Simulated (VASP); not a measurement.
Write the native input for VASP 6.6.1 that does the following.

```yaml
Task: single point
Functional: PBEsol
Potentials_or_basis: VASP PAW PBE potentials, release 64 (Cu)
Cutoff: 600 eV
k_mesh: 20 × 20 × 20
Occupations: gaussian, width 0.1 eV
Spin: non-collinear spin, zero start, spin-orbit coupling
Starting_moments: "[[0.0, 0.0, 0.0]] μB"
Dipole_correction: no
Further_INCAR_settings: ALGO = Normal; EDIFF = 1e-06; NBANDS = 22
```

The structure of Cu lies in POSCAR:

```
Cu
1.0
    0.0000000000      1.7816373414      1.7816373414
    1.7816373414      0.0000000000      1.7816373414
    1.7816373414      1.7816373414      0.0000000000
Cu
1
Direct
    0.0000000000      0.0000000000      0.0000000000
```

One way to write it, as run:

INCAR

```
PREC = Accurate ; ENCUT = 600
EDIFF = 1E-6 ; ISMEAR = 0
SIGMA = 0.1 ; LREAL = F
LASPH = T ; NELM = 200
ALGO = Normal ; ISIF = 2
LWAVE = F ; LCHARG = F
MAGMOM = 0 0 0 ; LORBIT = 11
LSORBIT = T ; GGA_COMPAT = F
LORBMOM = T ; LMAXMIX = 4
GGA = PS ; NBANDS = 22
```

KPOINTS

```
Automatic mesh
0
Gamma
  20 20 20
```

Potentials or basis: VASP PAW PBE potentials, release 64 (Cu).

Command:

```bash
$ cat potpaw_PBE.64/Cu/POTCAR > POTCAR
$ mpirun -np 1 vasp_ncl > vasp.out
```

It gave:

```yaml
Pressure: 1.0 GPa
Net_moment: 0.00 μB per cell
Valence_electrons_inside_the_program's_atomic_spheres: Cu 10.05
```

Caveat: the PAW data sets were made with another functional, which shifts forces and pressure a little.

Run time: 95 s on 1 thread of Oxide Virtual Turin-like Processor, with other jobs on the host, peak memory 0.21 GiB.
